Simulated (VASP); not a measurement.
Set up this calculation in VASP 6.6.1, as the native input.

```yaml
Task: single point
Functional: PBEsol
Potentials_or_basis: VASP PAW PBE potentials, release 64 (Fe, O)
Cutoff: 520 eV
k_mesh: 9 × 9 × 5
Occupations: fermi-dirac, width 0.05 eV
Spin: collinear spin, ferrimagnetic start
Starting_moments: "[3.0, -1.5, 0.0, 0.0] μB"
Dipole_correction: no
Further_INCAR_settings: ALGO = Normal; EDIFF = 1e-06; NBANDS = 26
```

The structure of FeO lies in POSCAR:

```
FeO
1.0
    3.0458920022      0.0000000000      0.0000000000
    0.0000000000      3.0458920022      0.0000000000
    0.0000000000      0.0000000000      5.4642115070
Fe O
2 2
Direct
    0.5000000000      0.0000000000      0.5000000000
    0.0000000000      0.5000000000      0.0000000000
    0.5000000000      0.5000000000      0.2500000000
    0.5000000000      0.5000000000      0.7500000000
```

These files were run (other wordings do the same):

INCAR

```
SYSTEM = FeO
ALGO = Normal
EDIFF = 1E-6
ENCUT = 520
GGA = PS
ISIF = 2
ISMEAR = -1
ISPIN = 2
LASPH = .TRUE.
LCHARG = .FALSE.
LMAXMIX = 4
LORBIT = 11
LREAL = .FALSE.
LWAVE = .FALSE.
MAGMOM = 3 -1.5 0 0
NBANDS = 26
NELM = 150
PREC = Accurate
SIGMA = 0.05
```

KPOINTS

```
k-points
0
G
  9 9 5
  0 0 0
```

Potentials or basis: VASP PAW PBE potentials, release 64 (Fe, O).

Command:

```bash
$ cat potpaw_PBE.64/Fe/POTCAR potpaw_PBE.64/O/POTCAR > POTCAR
$ mpirun -np 1 vasp_std > vasp.out
```

It gave:

| Item | Value |
| --- | --- |
| Pressure | -18.2 GPa |
| Band gap on the k mesh | zero (filled and empty bands overlap) |
| Net moment | 0.00 μB per cell |
| Site moments | Fe +3.32, -3.32; O -0.00 μB |
| Valence electrons inside the program's atomic spheres | Fe 6.73; O 4.94 |

Caveat: the cell stands under tension; the PAW data sets were made with another functional, which shifts forces and pressure a little; semilocal functionals often make such compounds metallic where correlation or magnetic order opens a gap, which also shifts bond lengths.

It took 4.5 min on 1 thread of Oxide Virtual Turin-like Processor, with other jobs on the host, peak memory 0.25 GiB.
